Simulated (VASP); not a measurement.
Here is a VASP 6.6.1 calculation.

The input INCAR:

```
SYSTEM = YbH3
PREC = Accurate
ENCUT = 520
EDIFF = 1E-7
ISMEAR = 0
SIGMA = 0.05
LREAL = .FALSE.
LASPH = .TRUE.
NELM = 100
ALGO = Normal
ISIF = 2
LWAVE = .FALSE.
LCHARG = .TRUE.
GGA = PE
LELF = .TRUE.
LVHAR = .TRUE.
NBANDS = 22
```

Contents of KPOINTS:

```
regular mesh
0
G
  10 10 10
  0 0 0
```

Contents of POSCAR:

```
YbH3
1.0
    0.0061486531      2.5722191150      2.5685465345
    2.5394900878     -0.0026076678      2.5773028553
    2.4786232132      2.5201085613      0.0582592068
Yb H
1 3
Direct
   -0.0052971900     -0.0156669048     -0.0089082975
    0.4985518208      0.5053094439      0.5080461383
    0.2528933486      0.2541710015      0.2273887285
    0.7538520206      0.7561864595      0.7734734307
```

Potentials or basis: VASP PAW PBE potentials, release 64 (Yb, H).

The run is started by

```bash
$ cat potpaw_PBE.64/Yb/POTCAR potpaw_PBE.64/H/POTCAR > POTCAR
$ mpirun -np 1 vasp_std > vasp.out
```

Problem. Estimate the band gap on the k mesh.

Solution. Zero (an odd number of electrons rules out a gap without spin polarisation).

Problem. Estimate the largest force.

Solution. 0.902 eV/Å.

Problem. Estimate the pressure.

Solution. 1.3 GPa.

Forces on the atoms (eV/Å):
```
Yb   0.590  0.403  0.550
H   -0.051 -0.013  0.022
H    0.005  0.082 -0.157
H   -0.544 -0.472 -0.415
```

Caveat: the cell differs from its parent crystal (atoms moved at random and the cell strained at random); spin-orbit coupling is left out, which moves the levels of the heavy elements; an odd number of electrons without spin polarisation forces a metal; a magnetic or distorted state may lie lower. Spin polarisation is off, so any magnetic state and its effect on volume and gap are missing.

Timing: the PBE single point behind this (4 atoms in its input) needed 7.5 min of wall time on one MPI rank of Intel Xeon 6975P-C (Granite Rapids). The host was shared, so the time is rough.
